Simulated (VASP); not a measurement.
# PdPt3Se8 (P-3m1) in VASP: single point with PBE

Aim: the single point of PdPt3Se8 with PBE.

Program: VASP 6.6.1. These are calculated values, not measurements. Logs are shortened: lines on timing, memory, paths and dates and some standing lists are left out, and cuts for length are marked.

### 1 The cell of the first run

The structure is trigonal, space group P-3m1 (No. 164). The conventional cell has a = 7.501 Å, b = 7.501 Å, c = 6.282 Å, α = 90.00°, β = 90.00°, γ = 120.00°. Within 3.3 Å of Pd (site symmetry -3m) lie 6 Se at 2.53 Å. Pt (site symmetry 2/m) has 6 Se at 2.53 Å within 3.3 Å. Within 3.4 Å of Se (site symmetry 3m) lie 3 Pt at 2.53 Å and 3 Se at 3.39 Å. Within 3.4 Å of Se (site symmetry m) lie 2 Pt at 2.53 Å and 1 Pd at 2.53 Å and 3 Se at 3.39 to 3.40 Å.

### 2 Single point, PBE

Input file INCAR:

```
SYSTEM = PdPt3Se8
PREC = Accurate
ENCUT = 520
EDIFF = 1E-7
ISMEAR = 0
SIGMA = 0.02
LREAL = .FALSE.
LASPH = .TRUE.
NELM = 100
ALGO = Normal
ISIF = 2
LWAVE = .FALSE.
LCHARG = .FALSE.
GGA = PE
NBANDS = 56
```

Input file KPOINTS:

```
regular mesh
0
G
  6 6 6
  0 0 0
```

Input file POSCAR:

```
PdPt3Se8
1.0
    7.5009941822      0.0000000000      0.0000000000
   -3.7504970911      6.4960515154      0.0000000000
    0.0000000000      0.0000000000      6.2823573000
Pd Pt Se
1 3 8
Direct
    0.0000000000      0.0000000000      0.0000000000
    0.0000000000      0.5000000000      0.0000000000
    0.5000000000      0.5000000000      0.0000000000
    0.5000000000      0.0000000000      0.0000000000
    0.3333333333      0.6666666667      0.7916960000
    0.3342070000      0.1671035000      0.7921000000
    0.8328965000      0.6657930000      0.7921000000
    0.8328965000      0.1671035000      0.7921000000
    0.1671035000      0.8328965000      0.2079000000
    0.1671035000      0.3342070000      0.2079000000
    0.6657930000      0.8328965000      0.2079000000
    0.6666666667      0.3333333333      0.2083040000
```

Potentials or basis: VASP PAW PBE potentials, release 64 (Pd, Pt, Se).

Started as:

```
$ cat potpaw_PBE.64/Pd/POTCAR potpaw_PBE.64/Pt/POTCAR potpaw_PBE.64/Se/POTCAR > POTCAR
$ mpirun -np 1 vasp_std > vasp.out
```

OUTCAR:

```text
SYSTEM = PdPt3Se8
   PREC = Accurate
   ENCUT = 520
   EDIFF = 1E-7
   ISMEAR = 0
   LREAL = .FALSE.
   LASPH = .TRUE.
   NELM = 100
   ISIF = 2
   GGA = PE

 ion  position               nearest neighbor table
   1  0.000  0.000  0.000-   7 2.53  10 2.53   6 2.53  11 2.53   8 2.53   9 2.53
   2  0.000  0.500  0.000-   8 2.53   9 2.53   7 2.53  10 2.53   5 2.53  12 2.53
   3  0.500  0.500  0.000-   6 2.53  11 2.53  10 2.53   7 2.53   5 2.53  12 2.53
   4  0.500  0.000  0.000-   8 2.53   9 2.53   6 2.53  11 2.53   5 2.53  12 2.53
   5  0.333  0.667  0.792-   4 2.53   2 2.53   3 2.53
   6  0.334  0.167  0.792-   3 2.53   4 2.53   1 2.53
   7  0.833  0.666  0.792-   3 2.53   2 2.53   1 2.53
   8  0.833  0.167  0.792-   2 2.53   4 2.53   1 2.53
   9  0.167  0.833  0.208-   2 2.53   4 2.53   1 2.53
  10  0.167  0.334  0.208-   3 2.53   2 2.53   1 2.53
  11  0.666  0.833  0.208-   3 2.53   4 2.53   1 2.53
  12  0.667  0.333  0.208-   4 2.53   2 2.53   3 2.53

  LATTYP: Found a hexagonal cell.
 ALAT       =     7.5009941822
 C/A-ratio  =     0.8375366181

  Lattice vectors:

 A1 = (   7.5009941822,   0.0000000000,   0.0000000000)
 A2 = (  -3.7504970911,   6.4960515154,   0.0000000000)
 A3 = (   0.0000000000,   0.0000000000,   6.2823573000)

Analysis of symmetry for initial positions (statically):
=====================================================================
 Subroutine PRICEL returns:
 Original cell was already a primitive cell.

 Routine SETGRP: Setting up the symmetry group for a
 hexagonal supercell.

 Subroutine GETGRP returns: Found 12 space group operations
 (whereof 12 operations were pure point group operations)
 out of a pool of 24 trial point group operations.

The static configuration has the point symmetry D_3d.

Analysis of symmetry for dynamics (positions and initial velocities):
=====================================================================
 Subroutine PRICEL returns:
 Original cell was already a primitive cell.

 Routine SETGRP: Setting up the symmetry group for a
 hexagonal supercell.

 Subroutine GETGRP returns: Found 12 space group operations
 (whereof 12 operations were pure point group operations)
 out of a pool of 24 trial point group operations.

The dynamic configuration has the point symmetry D_3d.

 Subroutine INISYM returns: Found 12 space group operations
 (whereof 12 operations are pure point group operations),
[... 125 lines left out ...]
   TEBEG  =    0.0;   TEEND  =   0.0 temperature during run
   PSTRESS=    0.0 pullay stress
   NELECT =      88.0000    total number of electrons
   NUPDOWN=      -1.0000    fix difference up-down
   EMIN   =  10.00;   EMAX   =-10.00  energy-range for DOS
   EFERMI =   0.00;   METHOD = LEGACY
   ISMEAR =     0;   SIGMA  =   0.02  broadening in eV -4-tet -1-fermi 0-gaus
   EFERMI_NEDOS =   21; number of points for ismear=-14 and -15
   IALGO  =     38    algorithm
   IMIX   =      4    mixing-type and parameters
     AMIX     =   0.40;   BMIX     =  1.00
     AMIX_MAG =   1.60;   BMIX_MAG =  1.00
  volume/ion in A,a.u.               =      25.51       172.15
  Fermi-wavevector in a.u.,A,eV,Ry     =   1.080452  2.041758 15.883117  1.167376
  Thomas-Fermi vector in A             =   2.216443
   LORBIT       =      0    0 simple, 1 ext, 2 COOP (PROOUT), +10 PAW based schemes
   GGA     = PE    functional components
   LHFCALC =     F    Hartree Fock is set to
   AEXX    =    0.0000 exact exchange contribution
   IVDW    =     0    specifies the selected vdW correction
   LEPSILON=     F    determine dielectric tensor
   LRPA    =     F    only Hartree local field effects (RPA)
 non-spin polarized calculation
 Gauss-broadening in eV      SIGMA  =   0.02
  energy-cutoff  :      520.00
  volume of cell :      306.12
 maximum number of plane-waves:      8274
   NGX = 27   NGY = 27   NGZ = 23

 number of electron      87.9999993 magnetization

 Free energy of the ion-electron system (eV)
  ---------------------------------------------------
  ext. energy  EPLUGINS =         0.00000000
  ---------------------------------------------------
  free energy    TOTEN  =       -55.89457989 eV

  energy without entropy =      -55.89457989  energy(sigma->0) =      -55.89457989

 E-fermi :   3.5263     XC(G=0):  -9.1949

 val. band max:        3.4251724431   @ k =   0.1667   0.1667   0.0000
 cond. band min:       3.8939503681   @ k =   0.5000  -0.0000   0.3333
 fundamental gap:      0.4687779251
 Fermi energy:         3.5262554138

 k-point     1 :       0.0000    0.0000    0.0000
  band No.  band energies     occupation
      1     -10.8293      2.00000
      2      -9.4086      2.00000
      3      -9.3669      2.00000
      4      -9.3669      2.00000
      5      -9.3292      2.00000
      6      -9.2613      2.00000
[... 1405 lines left out ...]
     55       8.7315      0.00000
     56       9.5010      0.00000

 [... further k-points ...]

------------------------ aborting loop because EDIFF is reached ----------------------------------------

  FORCE on cell =-STRESS in cart. coord.  units (eV):
  Direction    XX          YY          ZZ          XY          YZ          ZX
  --------------------------------------------------------------------------------------
  -------------------------------------------------------------------------------------
  Total       -0.0358569     -0.0358569      0.0070092      0.0000000      0.0000000      0.0000000
  in kB       -0.1876689     -0.1876689      0.0366851      0.0000000      0.0000000      0.0000000
  external PRESSURE =      -0.1128843 kB  Pullay stress =       0.0000000 kB

 VOLUME and BASIS-vectors are now :
 -----------------------------------------------------------------------------
  energy-cutoff  :      520.00
  volume of cell :      306.12
      direct lattice vectors                 reciprocal lattice vectors
     7.500994182  0.000000000  0.000000000     0.133315661  0.076969833  0.000000000
    -3.750497091  6.496051515  0.000000000     0.000000000  0.153939666  0.000000000
     0.000000000  0.000000000  6.282357300     0.000000000  0.000000000  0.159175920

 POSITION                                       TOTAL-FORCE (eV/Angst)
 -----------------------------------------------------------------------------------
      0.00000      0.00000      0.00000         0.000000     -0.000000      0.000000
     -1.87525      3.24803      0.00000         0.000000     -0.000000      0.000000
      1.87525      3.24803      0.00000         0.000000     -0.000000      0.000000
      3.75050      0.00000      0.00000         0.000000     -0.000000      0.000000
     -0.00000      4.33070      4.97372         0.000000     -0.000000      0.000258
      1.88016      1.08551      4.97626         0.003477      0.002008     -0.000023
      3.75050      4.32503      4.97626         0.000000     -0.004015     -0.000023
      5.62083      1.08551      4.97626        -0.003477      0.002008     -0.000023
     -1.87033      5.41054      1.30610         0.003477     -0.002008      0.000023
      0.00000      2.17103      1.30610        -0.000000      0.004015      0.000023
      1.87033      5.41054      1.30610        -0.003477     -0.002008      0.000023
      3.75050      2.16535      1.30864         0.000000     -0.000000     -0.000258
 -----------------------------------------------------------------------------------
    total drift:                               -0.000000      0.000000      0.000000

  FREE ENERGIE OF THE ION-ELECTRON SYSTEM (eV)
  ---------------------------------------------------
  free  energy   TOTEN  =       -55.8945798868 eV

  energy  without entropy=      -55.8945798868  energy(sigma->0) =      -55.89457989
```

It took 24 min on 1 thread of Intel Xeon 8259CL, shared host; peak memory 0.74 GiB.

Results:

```yaml
Free_energy: -55.8946 eV
Pressure: 0.0 GPa
Largest_force: 0.004 eV/Å
Band_gap_on_the_k_mesh: 0.47 eV (least direct gap 0.76 eV)
```

Forces on the atoms (eV/Å):
```
Pd   0.000  0.000  0.000
Pt   0.000  0.000  0.000
Pt   0.000  0.000  0.000
Pt   0.000  0.000  0.000
Se   0.000  0.000  0.000
Se   0.003  0.002  0.000
Se   0.000 -0.004  0.000
Se  -0.003  0.002  0.000
Se   0.003 -0.002  0.000
Se   0.000  0.004  0.000
Se  -0.003 -0.002  0.000
Se   0.000  0.000  0.000
```

Levels at points of the mesh, in eV from the valence-band top:
| k point | band 41 | band 42 | band 43 | band 44 | band 45 | band 46 | band 47 | band 48 |
| --- | --- | --- | --- | --- | --- | --- | --- | --- |
| (0.00, 0.00, 0.00) | -1.67 | -0.34 | -0.34 | -0.17 | 1.46 | 1.46 | 1.73 | 2.20 |
| (0.50, 0.00, 0.00) | -0.71 | -0.62 | -0.56 | -0.46 | 0.59 | 0.95 | 1.11 | 1.30 |
| (0.00, 0.00, 0.50) | -1.39 | -1.31 | -0.39 | -0.39 | 1.61 | 1.61 | 1.98 | 2.10 |
| (0.50, 0.00, 0.50) | -0.81 | -0.78 | -0.66 | -0.65 | 0.59 | 0.93 | 1.25 | 1.38 |

Caveat: spin-orbit coupling is left out, which moves the levels of the heavy elements; this functional lacks dispersion, which binds layers or chains, so the pressure and a relaxed spacing across them are unreliable. A k mesh can miss the band edges.
